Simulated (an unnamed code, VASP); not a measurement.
Two plane-wave programs on V

```
V
1.0
     2.34862    0.00000    0.00000
     0.00000    2.34862    0.00000
     0.00000    0.00000    2.34862
V
1
Direct
  0.00000 0.00000 0.00000
```

Alike in both runs: task single point; functional LDA; k mesh 15 × 15 × 15; occupations fermi-dirac, width 0.1 eV; no spin polarisation.

|  | VASP | unnamed code |
| --- | --- | --- |
| version | VASP 6.6.1 | unnamed code |
| potentials or method | VASP PAW LDA potentials, release 64 (V_sv), cutoff 520 eV | plane waves (420 eV) with PAW, scalar-relativistic |
| valence electrons in the cell | 13 | 13 |

|  | VASP | unnamed code | unnamed code less VASP |
| --- | --- | --- | --- |
| pressure (GPa) | 8.7 | 7.9 | -0.80 |

LDA's correlation is that of Perdew and Zunger in VASP and of Perdew and Wang (1992) in the unnamed code.
